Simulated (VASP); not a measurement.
# Au (Fm-3m) in VASP: single point with HSE06

Aim: the single point of Au with HSE06.

Everything below comes from runs of VASP 6.6.1. Logs are shortened: lines on timing, memory, paths and dates and some standing lists are left out, and cuts for length are marked.

**1. The cell of the first run**

Symmetry: Fm-3m, No. 225, cubic system. The conventional cell has a = 4.070 Å, b = 4.070 Å, c = 4.070 Å, α = 90.00°, β = 90.00°, γ = 90.00°. Au (site symmetry m-3m) has 12 Au at 2.88 Å within 3.8 Å.

**2. Single point, HSE06, non-collinear spin, zero start, spin-orbit coupling**

POSCAR reads:

```
Au
1.0
    0.0000000000      2.0350000000      2.0350000000
    2.0350000000      0.0000000000      2.0350000000
    2.0350000000      2.0350000000      0.0000000000
Au
1
Direct
    0.0000000000      0.0000000000      0.0000000000
```

INCAR.step1 reads:

```
SYSTEM = Au
PREC = Accurate ; ENCUT = 520
EDIFF = 1E-5 ; ISMEAR = -1
SIGMA = 0.05 ; LREAL = .FALSE.
LASPH = .TRUE. ; NELM = 150
ALGO = Normal ; ISIF = 2
LWAVE = .TRUE. ; LCHARG = .FALSE.
MAGMOM = 0 0 0 ; LORBIT = 11
LSORBIT = .TRUE. ; GGA_COMPAT = .FALSE.
LORBMOM = .TRUE. ; LMAXMIX = 4
GGA = PE ; NBANDS = 22
```

INCAR.step2 reads:

```
SYSTEM = Au
PREC = Accurate ; ENCUT = 520
EDIFF = 1E-6 ; ISMEAR = -1
SIGMA = 0.05 ; LREAL = .FALSE.
LASPH = .TRUE. ; NELM = 150
ALGO = Normal ; ISIF = 2
LWAVE = .FALSE. ; LCHARG = .FALSE.
MAGMOM = 0 0 0 ; LORBIT = 11
LSORBIT = .TRUE. ; GGA_COMPAT = .FALSE.
LORBMOM = .TRUE. ; LMAXMIX = 4
GGA = PE ; LHFCALC = .TRUE.
HFSCREEN = 0.2079 ; PRECFOCK = Normal
ISTART = 1 ; NBANDS = 22
```

KPOINTS reads:

```
Automatic mesh
0
G
  5 5 5
  0 0 0
```

Potentials or basis: VASP PAW PBE potentials, release 64 (Au).

Command:

```console
cat potpaw_PBE.64/Au/POTCAR > POTCAR
cp INCAR.step1 INCAR
mpirun -np 1 vasp_ncl > vasp.out
cp INCAR.step2 INCAR
mpirun -np 1 vasp_ncl > vasp.out
```

OUTCAR:

```text
SYSTEM = Au
   PREC = Accurate
   ENCUT = 520
   EDIFF = 1E-6
   ISMEAR = -1
   LREAL = .FALSE.
   LASPH = .TRUE.
   NELM = 150
   ISIF = 2
   LORBIT = 11
   LSORBIT = .TRUE.
   GGA = PE
   LHFCALC = .TRUE.
   HFSCREEN = 0.2079
   PRECFOCK = Normal
   ISTART = 1

 ion  position               nearest neighbor table
   1  0.000  0.000  0.000-

  LATTYP: Found a face centered cubic cell.
 ALAT       =     4.0700000000

  Lattice vectors:

 A1 = (   0.0000000000,   2.0350000000,   2.0350000000)
 A2 = (   2.0350000000,   0.0000000000,   2.0350000000)
 A3 = (   2.0350000000,   2.0350000000,   0.0000000000)

Analysis of symmetry for initial positions (statically):
=====================================================================
 Subroutine PRICEL returns:
 Original cell was already a primitive cell.

 Routine SETGRP: Setting up the symmetry group for a
 face centered cubic supercell.

 Subroutine GETGRP returns: Found 48 space group operations
 (whereof 48 operations were pure point group operations)
 out of a pool of 48 trial point group operations.

The static configuration has the point symmetry O_h .

Analysis of symmetry for dynamics (positions and initial velocities):
=====================================================================
 Subroutine PRICEL returns:
 Original cell was already a primitive cell.

 Routine SETGRP: Setting up the symmetry group for a
 face centered cubic supercell.

 Subroutine GETGRP returns: Found 48 space group operations
 (whereof 48 operations were pure point group operations)
 out of a pool of 48 trial point group operations.

The dynamic configuration has the point symmetry O_h .

Analysis of structural, dynamic, and magnetic symmetry:
=====================================================================
 Subroutine PRICEL returns:
 Original cell was already a primitive cell.

 Routine SETGRP: Setting up the symmetry group for a
 face centered cubic supercell.

 Subroutine GETGRP returns: Found 48 space group operations
 (whereof 48 operations were pure point group operations)
 out of a pool of 48 trial point group operations.

The overall configuration has the point symmetry O_h .

 Subroutine INISYM returns: Found 48 space group operations
 (whereof 48 operations are pure point group operations),
 and found     1 'primitive' translations

----------------------------------------------------------------------------------------

                                     Primitive cell

  volume of cell :      16.8548

  direct lattice vectors                    reciprocal lattice vectors
     0.000000000  2.035000000  2.035000000    -0.245700246  0.245700246  0.245700246
     2.035000000  0.000000000  2.035000000     0.245700246 -0.245700246  0.245700246
     2.035000000  2.035000000  0.000000000     0.245700246  0.245700246 -0.245700246

  length of vectors
     2.877924599  2.877924599  2.877924599     0.425565309  0.425565309  0.425565309

  position of ions in fractional coordinates (direct lattice)
     0.000000000  0.000000000  0.000000000

  ion indices of the primitive-cell ions
   primitive index   ion index
                 1           1

----------------------------------------------------------------------------------------

 KPOINTS: Automatic mesh

Automatic generation of k-mesh.
 Grid dimensions read from file:
 generate k-points for:    5    5    5

 Generating k-lattice:

  Cartesian coordinates                     Fractional coordinates (reciprocal lattice)
    -0.049140049  0.049140049  0.049140049     0.200000000  0.000000000  0.000000000
     0.049140049 -0.049140049  0.049140049     0.000000000  0.200000000  0.000000000
     0.049140049  0.049140049 -0.049140049     0.000000000  0.000000000  0.200000000

  Length of vectors
     0.085113062  0.085113062  0.085113062

  Shift w.r.t. Gamma in fractional coordinates (k-lattice)
[... 38 lines left out ...]
   LREAL  =      F    real-space projection
   EDIFFG = 0.1E-04   stopping-criterion for IOM
   NSW    =      0    number of steps for IOM
   IBRION =     -1    ionic relax: 0-MD 1-quasi-New 2-CG
   NFREE  =      0    steps in history (QN), initial steepest desc. (CG)
   ISIF   =      2    stress and relaxation
   ISYM   =      3    0-nonsym 1-usesym 2-fastsym
   POTIM  = 0.5000    time-step for ionic-motion
   TEBEG  =    0.0;   TEEND  =   0.0 temperature during run
   PSTRESS=    0.0 pullay stress
   NELECT =      11.0000    total number of electrons
   NUPDOWN=      -1.0000    fix difference up-down
   EMIN   =  10.00;   EMAX   =-10.00  energy-range for DOS
   EFERMI =   0.00;   METHOD = LEGACY
   ISMEAR =    -1;   SIGMA  =   0.05  broadening in eV -4-tet -1-fermi 0-gaus
   EFERMI_NEDOS =   21; number of points for ismear=-14 and -15
   IALGO  =     38    algorithm
   IMIX   =      1    mixing-type and parameters
     AMIX     =   0.40;   BMIX     =  1.00
     AMIX_MAG =   1.60;   BMIX_MAG =  1.00
  volume/ion in A,a.u.               =      16.85       113.74
  Fermi-wavevector in a.u.,A,eV,Ry     =   1.420032  2.683470 27.436005  2.016489
  Thomas-Fermi vector in A             =   2.540990
   LORBIT       =     11    0 simple, 1 ext, 2 COOP (PROOUT), +10 PAW based schemes
   GGA     = PE    functional components
   LHFCALC =     T    Hartree Fock is set to
   PRECFOCK=normal    Normal, Fast or Accurate (Low or Medium for compatibility)
   ENCUT4O =  -1.0   cutoff for four orbital integrals eV
   NKREDX  =     1    reduce k-point grid by
   NKREDY  =     1    reduce k-point grid by
   NKREDZ  =     1    reduce k-point grid by
   AEXX    =    0.2500 exact exchange contribution
   HFSCREEN=    0.2079 screening length (either q_TF or 0.3 A-1)
   HFSCREENC=   0.2079 screening length for correlation (either q_TF or 0.3 A-1)
   ENCUTFOCK=  -1.0 apply spherical cutoff to Coloumb kernel
   IVDW    =     0    specifies the selected vdW correction
   LEPSILON=     F    determine dielectric tensor
   LRPA    =     F    only Hartree local field effects (RPA)
  energy-cutoff  :      520.00
  volume of cell :       16.85
 maximum number of plane-waves:       930
 NGX is ok and might be reduce to    24

 number of electron      10.9999999 magnetization       0.0000001      0.0000001      0.0000001

 Free energy of the ion-electron system (eV)
  ---------------------------------------------------
  ext. energy  EPLUGINS =         0.00000000
  ---------------------------------------------------
  free energy    TOTEN  =        -3.82469053 eV

  energy without entropy =       -3.82140926  energy(sigma->0) =       -3.82304990

 E-fermi :   8.1354     XC(G=0): -10.4228

 val. band max:        8.1184582162   @ k =   0.4000   0.4000   0.0000
 cond. band min:      11.1873385743   @ k =  -0.4000   0.2000   0.0000
 fundamental gap:      3.0688803582
 Fermi energy:         8.1353744551

 k-point     1 :       0.0000    0.0000    0.0000
  band No.  band energies     occupation
      1      -1.6035      1.00000
      2      -1.6035      1.00000
      3       2.8221      1.00000
      4       2.8221      1.00000
      5       2.8221      1.00000
      6       2.8221      1.00000
[... 239 lines left out ...]
     21      32.3022      0.00000
     22      32.3022      0.00000

------------------------ aborting loop because EDIFF is reached ----------------------------------------

  FORCE on cell =-STRESS in cart. coord.  units (eV):
  Direction    XX          YY          ZZ          XY          YZ          ZX
  --------------------------------------------------------------------------------------
  -------------------------------------------------------------------------------------
  Total        0.5120458      0.5120458      0.5120458      0.0000000      0.0000000     -0.0000000
  in kB       48.6738979     48.6738979     48.6738979      0.0000000      0.0000000     -0.0000000
  external PRESSURE =      48.6738979 kB  Pullay stress =       0.0000000 kB

 VOLUME and BASIS-vectors are now :
 -----------------------------------------------------------------------------
  energy-cutoff  :      520.00
  volume of cell :       16.85
      direct lattice vectors                 reciprocal lattice vectors
     0.000000000  2.035000000  2.035000000    -0.245700246  0.245700246  0.245700246
     2.035000000  0.000000000  2.035000000     0.245700246 -0.245700246  0.245700246
     2.035000000  2.035000000  0.000000000     0.245700246  0.245700246 -0.245700246

 POSITION                                       TOTAL-FORCE (eV/Angst)
 -----------------------------------------------------------------------------------
      0.00000      0.00000      0.00000         0.000000      0.000000      0.000000
 -----------------------------------------------------------------------------------
    total drift:                               -0.000008     -0.000003      0.000014

  FREE ENERGIE OF THE ION-ELECTRON SYSTEM (eV)
  ---------------------------------------------------
  free  energy   TOTEN  =        -3.8246905345 eV

  energy  without entropy=       -3.8214092571  energy(sigma->0) =       -3.82304990

 orbital moment (x)

 # of ion     p       d       tot
 ----------------------------------------
  1        -0.000   0.000   0.000
 ----------------------------------------
           -0.000   0.000   0.000

 orbital moment (y)

 # of ion     p       d       tot
 ----------------------------------------
  1        -0.000   0.000   0.000
 ----------------------------------------
           -0.000   0.000   0.000

 orbital moment (z)

 # of ion     p       d       tot
 ----------------------------------------
  1        -0.000   0.000   0.000
 ----------------------------------------
           -0.000   0.000   0.000

 Spin-Orbit-Coupling matrix elements

 Ion:    1  E_soc:     -0.5521392
 l=   1
     0.0000000    -0.0237450    -0.0237450
    -0.0237450     0.0000000    -0.0237450
    -0.0237450    -0.0237450     0.0000000
 l=   2
     0.0000000    -0.0146198     0.0000000    -0.0146198    -0.0536584
    -0.0146198     0.0000000    -0.0402438    -0.0146198    -0.0134146
     0.0000000    -0.0402438     0.0000000    -0.0402438     0.0000000
    -0.0146198    -0.0146198    -0.0402438     0.0000000    -0.0134146
    -0.0536584    -0.0134146     0.0000000    -0.0134146     0.0000000
 l=   3
     0.0000000     0.0000000     0.0000000     0.0000000     0.0000000     0.0000000     0.0000000
     0.0000000     0.0000000     0.0000000     0.0000000     0.0000000     0.0000000     0.0000000
     0.0000000     0.0000000     0.0000000     0.0000000     0.0000000     0.0000000     0.0000000
     0.0000000     0.0000000     0.0000000     0.0000000     0.0000000     0.0000000     0.0000000
     0.0000000     0.0000000     0.0000000     0.0000000     0.0000000     0.0000000     0.0000000
     0.0000000     0.0000000     0.0000000     0.0000000     0.0000000     0.0000000     0.0000000
     0.0000000     0.0000000     0.0000000     0.0000000     0.0000000     0.0000000     0.0000000

 total charge

# of ion       s       p       d       tot
------------------------------------------
    1        0.535   0.355   8.839   9.729

 magnetization (x)

# of ion       s       p       d       tot
------------------------------------------
    1        0.000   0.000  -0.000  -0.000

 magnetization (y)

# of ion       s       p       d       tot
------------------------------------------
    1        0.000   0.000  -0.000   0.000

 magnetization (z)

# of ion       s       p       d       tot
------------------------------------------
    1        0.000  -0.000   0.000  -0.000
```

It took 14 min on 1 thread of Intel Xeon Platinum 8488C (Sapphire Rapids), shared host; peak memory 0.28 GiB.

What came out:

```
Free energy                                           : -3.8247 eV
Pressure                                              : 4.9 GPa
Net moment                                            : 0.00 μB per cell
Valence electrons inside the program's atomic spheres : Au 9.73
```

Moments on the atoms (μB; x, y, z):
```
Au  0.00 0.00 0.00
```

Caveat: the k points lie up to 0.53 Å⁻¹ apart; the PAW data sets were made with another functional, which shifts forces and pressure a little.
